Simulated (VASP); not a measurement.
Write the native input for VASP 6.6.1 that does the following.

| Item | Value |
| --- | --- |
| Task | electric field gradients |
| Functional | r2SCAN |
| Potentials or basis | VASP PAW PBE potentials, release 64 (Al) |
| Cutoff | 520 eV |
| k mesh | 19 × 19 × 19 |
| Occupations | fermi-dirac, width 0.05 eV |
| Spin | no spin polarisation |
| Dipole correction | no |
| Further INCAR settings | ALGO = Normal; EDIFF = 1e-08; NBANDS = 8 |

Crystal: Al.

```
Al
1.0
    -1.61779    1.61779    1.61779
     1.61779   -1.61779    1.61779
     1.61779    1.61779   -1.61779
Al
1
Direct
  0.00000 0.00000 0.00000
```

The input as run:

POSCAR

```
Al
1.0
   -1.6177882346      1.6177882346      1.6177882346
    1.6177882346     -1.6177882346      1.6177882346
    1.6177882346      1.6177882346     -1.6177882346
Al
1
Direct
    0.0000000000      0.0000000000      0.0000000000
```

INCAR.step1

```
SYSTEM = Al
  PREC = Accurate
  ENCUT = 520
  ISMEAR = -1
  SIGMA = 0.05
  LREAL = .False.
  LASPH = .True.
  NELM = 100
  NBANDS = 8
  GGA = PE
  ALGO = Normal
  EDIFF = 1E-4
  LWAVE = .True.
  LCHARG = .False.
```

INCAR.step2

```
SYSTEM = Al
  PREC = Accurate
  ENCUT = 520
  EDIFF = 1E-8
  ISMEAR = -1
  SIGMA = 0.05
  LREAL = .False.
  LASPH = .True.
  NELM = 100
  ALGO = Normal
  ISIF = 2
  LWAVE = .False.
  LCHARG = .False.
  METAGGA = R2SCAN
  LMIXTAU = .True.
  LEFG = .True.
  NBANDS = 8
  ISTART = 1
```

KPOINTS

```
Automatic mesh
0
Gamma
  19 19 19
  0 0 0
```

Potentials or basis: VASP PAW PBE potentials, release 64 (Al).

Run with:

```sh
$ cat potpaw_PBE.64/Al/POTCAR > POTCAR
$ cp INCAR.step1 INCAR
$ mpirun -np 1 vasp_std > vasp.out
$ cp INCAR.step2 INCAR
$ mpirun -np 1 vasp_std > vasp.out
```

It gave:

The pressure is -3.5 GPa.

Caveat: without QUAD_EFG the Cq values of the log hold for a quadrupole moment of 1 mb, not for the nuclei; the PAW data sets were made with another functional, which shifts forces and pressure a little.

It took 78 s on 1 thread of Intel(R) Xeon(R) Platinum 8488C (Sapphire Rapids), on a shared host, peak memory 0.15 GiB.
